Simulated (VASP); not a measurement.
A run of VASP 6.6.1 is set up as follows.

The input INCAR:

```
PREC     = Accurate       # precision mode
ENCUT    = 600            # plane-wave cutoff, eV
EDIFF    = 1E-6           # SCF threshold, eV
ISMEAR   = 0              # smearing method
SIGMA    = 0.05           # smearing width, eV
LREAL    = F              # projectors in reciprocal space
LASPH    = T              # aspherical terms in the spheres
NELM     = 120            # most SCF steps
ALGO     = Normal         # electronic algorithm
ISIF     = 2              # what is computed and relaxed
LWAVE    = F              # write WAVECAR
LCHARG   = F              # write CHGCAR
GGA      = PE             # functional
NBANDS   = 19             # bands
GGA_COMPAT= F
```

KPOINTS

```
Automatic mesh
0
Gamma
  10 10 10
```

The input POSCAR:

```
BaF2
1.0
    2.1717728729      1.2747087995      3.5866746663
   -2.2439479383      1.2747087995      3.6308318745
   -0.0360875327     -2.5494175991      3.6087532704
Ba F
1 2
Direct
    0.0000000000      0.0000000000      0.0000000000
    0.2499266822      0.2499266822      0.2499266822
    0.7500733178      0.7500733178      0.7500733178
```

Potentials or basis: VASP PAW PBE potentials, release 64 (Ba_sv, F).

Run with:

```console
$ cat potpaw_PBE.64/Ba_sv/POTCAR potpaw_PBE.64/F/POTCAR > POTCAR
$ mpirun -np 1 vasp_std > vasp.out
```

(1) Estimate the pressure.

(2) What does it give for the band gap on the k mesh?

(3) Estimate the largest force.

Answers

(1) 0.9 GPa.

(2) 6.65 eV (least direct gap 6.70 eV).

(3) 0.032 eV/Å.

Caveat: spin-orbit coupling is left out, which moves the levels of the heavy elements.

Cost: the PBE single point behind this (3 atoms in its input) took 7.1 min of wall time on one MPI rank of AMD EPYC 9R14 (Zen 4). The host was shared with other jobs.
